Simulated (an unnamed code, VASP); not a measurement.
HfO2 in VASP and in the unnamed code

```
Hf O
1.0
    -4.71369    4.71369    2.96458
     4.71369   -4.71369    2.96458
     4.71369    4.71369   -2.96458
Hf O
2 4
Direct
  0.25000 0.75000 0.50000
  0.75000 0.25000 0.50000
  0.14016 0.50000 0.64016
  0.50000 0.14016 0.64016
  0.50000 0.85984 0.35984
  0.85984 0.50000 0.35984
```

Alike in both runs: functional PBE; k mesh 6 × 6 × 6; occupations gaussian, width 0.02 eV; no spin polarisation.

The unnamed code relaxed the structure, and its values are those at the end. VASP's run is a single point on that final structure, the one shown.

```csv
,VASP,unnamed code
version,VASP 6.6.1,unnamed code
potentials or method,"VASP PAW PBE potentials, release 64 (Hf_pv, O)","scalar-relativistic, plane waves, PAW"
plane-wave cutoff (eV),520,420
valence electrons in the cell,44,76
```

|  | VASP | unnamed code | unnamed code less VASP |
| --- | --- | --- | --- |
| gap on the k mesh at the Fermi level (eV) | 3.90 | 3.88 | -0.019 |
| least direct gap on the mesh (eV) | 3.94 | 3.92 | -0.020 |
| pressure (GPa) | -0.4 | 0.0 | +0.42 |
| rms of the force components (eV/Å) | 0.079 | 0.001 | -0.0779 |

With one functional, cell and mesh, what is left measures potentials, basis and numerics. VASP's potentials hold 44 valence electrons a cell and the unnamed code's 76, so a difference there can come from the potentials and not from the codes.

Spin-orbit coupling is off throughout.

Run times:

- unnamed code: 245 s of wall time on 1 thread of an Intel Xeon 6975P-C (Granite Rapids), started by `dft run input.yaml --threads 1 --pin off --max-ram 2560MiB --backend cpu --events-out ev --progress --plain --runs-dir out`.

Each time is that of a single run on a host shared with other jobs, which can slow it. The unnamed code's time covers its whole relaxation, of 27 steps. The unnamed code was a development build.
